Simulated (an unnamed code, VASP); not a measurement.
One calculation of Al3BP4, two programs

File POSCAR:

```
Al3BP4
1.0
    6.1656909052     -1.8447831363      0.0297334774
    6.1656909052      1.8447831363      0.0297334774
   -1.0904634143      0.0000000000      6.3910057457
B Al P
1 3 4
Direct
   -0.0011609864     -0.0011609864     -0.0049900615
    0.4991226052      0.4991226052      0.5010275118
    0.2537008434      0.2537008434      0.7623715966
    0.7461128139      0.7461128139      0.2354749578
    0.5517983475      0.5517983475      0.1541558206
    0.0592921350      0.0592921350      0.7220005506
    0.8351288450      0.8351288450      0.9440754182
    0.3060053964      0.3060053964      0.4358842059
```

The input INCAR.step1:

```
PREC = Accurate
ENCUT = 520
EDIFF = 1E-5
ISMEAR = 0
SIGMA = 0.01
LREAL = F
LASPH = T
NELM = 80
ALGO = Normal
ISIF = 2
LWAVE = T
GGA = PE
NBANDS = 26
```

INCAR.step2

```
PREC = Accurate
ENCUT = 520
EDIFF = 1E-6
ISMEAR = 0
SIGMA = 0.01
LREAL = F
LASPH = T
NELM = 80
ALGO = Normal
ISIF = 2
LWAVE = F
LCHARG = T
GGA = PE
LHFCALC = T
HFSCREEN = 0.2079
PRECFOCK = Fast
LELF = T
LVHAR = T
ISTART = 1
NBANDS = 26
```

File KPOINTS:

```
regular mesh
0
Gamma
  4 4 2
```

Input for the unnamed code:

```yaml
crystal:
  lattice:
    - [6.1656909052, -1.8447831363, 0.0297334774]
    - [6.1656909052, 1.8447831363, 0.0297334774]
    - [-1.0904634143, 0.0, 6.3910057457]
  atoms:
    - { symbol: B, position: [-0.0011609864, -0.0011609864, -0.0049900615] }
    - { symbol: Al, position: [0.4991226052, 0.4991226052, 0.5010275118] }
    - { symbol: Al, position: [0.2537008434, 0.2537008434, 0.7623715966] }
    - { symbol: Al, position: [0.7461128139, 0.7461128139, 0.2354749578] }
    - { symbol: P, position: [0.5517983475, 0.5517983475, 0.1541558206] }
    - { symbol: P, position: [0.059292135, 0.059292135, 0.7220005506] }
    - { symbol: P, position: [0.835128845, 0.835128845, 0.9440754182] }
    - { symbol: P, position: [0.3060053964, 0.3060053964, 0.4358842059] }
kpoints:
  mp_grid: { grid: [4, 4, 2] }
  band_path:
    path:
      - [0.0, 0.0, 0.0]
      - [-0.2729940634, 0.2729940634, 0.0]
      - [0.2729940634, 0.7270059366, 0.0]
      - [0.5, 0.5, 0.0]
      - [0.5, 0.5, -0.5]
      - [0.2658460426, 0.7341539574, -0.5]
      - [-0.2658460426, 0.2658460426, -0.5]
      - [0.0, 0.0, -0.5]
      - [0.0, 0.5, -0.5]
      - [0.440104, 0.440104, -0.101563]
      - [0.375, 0.375, -0.25]
    npoints: 1
hamiltonian:
  xc: hse06
scf:
  occupations: { method: fixed }
  n_extra_bands: 6
output:
  forces: true
  stress: true
  eigenvalues: true
```

Alike in both runs: task single point; functional HSE06; k mesh 4 × 4 × 2; no spin polarisation.

```csv
,VASP,unnamed code
version,VASP 6.6.1,unnamed code
potentials or method,"VASP PAW PBE potentials, release 64 (B, Al, P)","plane waves, PAW"
plane-wave cutoff (eV),520,420
occupations,"gaussian, width 0.01 eV",fixed
valence electrons in the cell,32,32
```

|  | VASP | unnamed code | unnamed code less VASP |
| --- | --- | --- | --- |
| gap on the k mesh at the Fermi level (eV) | 1.84 | 1.84 | -0.003 |
| pressure (GPa) | -0.7 | -0.4 | +0.30 |
| traceless stress, the component that is largest in VASP (GPa) | 0.49 | 0.46 | -0.033 |
| rms of the force components (eV/Å) | 0.038 | 0.039 | +0.0016 |

Atom by atom the forces differ by 0.005 eV/Å (rms over components). The unnamed code's warnings: stress exchange threshold loose, stress scf threshold loose.

The k mesh is coarse, so the values compare programs but aren't converged.

Cost of the runs:

- unnamed code: 52 s of wall time on 4 threads of an Intel Xeon 6975P-C (Granite Rapids), started by `dft run input.yaml --threads 4 --pin off --max-ram 6451MiB --backend cpu --events-out ev --progress --plain --runs-dir out`.

Each time is that of a single run on a host shared with other jobs, which can slow it. A time includes anything else that the run computed. The unnamed code was a development build. These times show the scale of the cost.
